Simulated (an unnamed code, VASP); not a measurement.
CuO: VASP beside the unnamed code

```xyz
4
Lattice="2.8406 0.0000 0.0000 0.0385 2.8404 0.0000 0.0173 0.0170 5.1064" Properties=species:S:1:pos:R:3 pbc="T T T"
Cu    0.0193    1.4202    0.0000
Cu    1.4289    0.0085    2.5532
O     2.8491    0.0175    3.8292
O     0.0473    2.8399    1.2772
```

Alike in both runs: task single point; functional LDA; k mesh 9 × 9 × 5; occupations fermi-dirac, width 0.05 eV; no spin polarisation.

|  | VASP | unnamed code |
| --- | --- | --- |
| version | VASP 6.6.1 | unnamed code |
| potentials or method | VASP PAW LDA potentials, release 64 (Cu, O) | unnamed-code PAW |
| plane-wave cutoff (eV) | 520 | 420 |
| valence electrons in the cell | 34 | 50 |

VASP gave:

| Item | Value |
| --- | --- |
| gap on the k mesh at the Fermi level (eV) | none |
| pressure (GPa) | -0.5 |
| traceless stress, the component that is largest in VASP (GPa) | -1.73 |
| rms of the force components (eV/Å) | 0.006 |

Estimate the unnamed code's values.

gap on the k mesh at the Fermi level (eV): none; pressure (GPa): -1.5; traceless stress, the component that is largest in VASP (GPa): -2.13; rms of the force components (eV/Å): 0.005.

LDA's correlation is that of Perdew and Zunger in VASP and of Perdew and Wang (1992) in the unnamed code. Atom by atom the forces differ by 0.001 eV/Å (rms over components). A gap of «none» marks a metal or a gap that the smearing closes. VASP's potentials hold 34 valence electrons a cell and the unnamed code's 50, so a difference there can come from the potentials and not from the codes.

How long it took:

|  | VASP | unnamed code |
| --- | --- | --- |
| wall time | not given | 7.5 s |
| run on | 1 core | 2 threads |
| processor | Intel Xeon 6975P-C (Granite Rapids) | Arm Neoverse V2 |
| launch command | `mpirun -np 1 vasp_std > vasp.out` | `dft run input.yaml --threads 2 --pin off --max-ram 5632MiB --backend cpu --events-out ev --progress --plain --runs-dir out` |

Each run was timed once on a host shared with other jobs, which can slow it. A run may also have computed things that aren't shown. The unnamed code was a development build. These times show the scale of the cost.
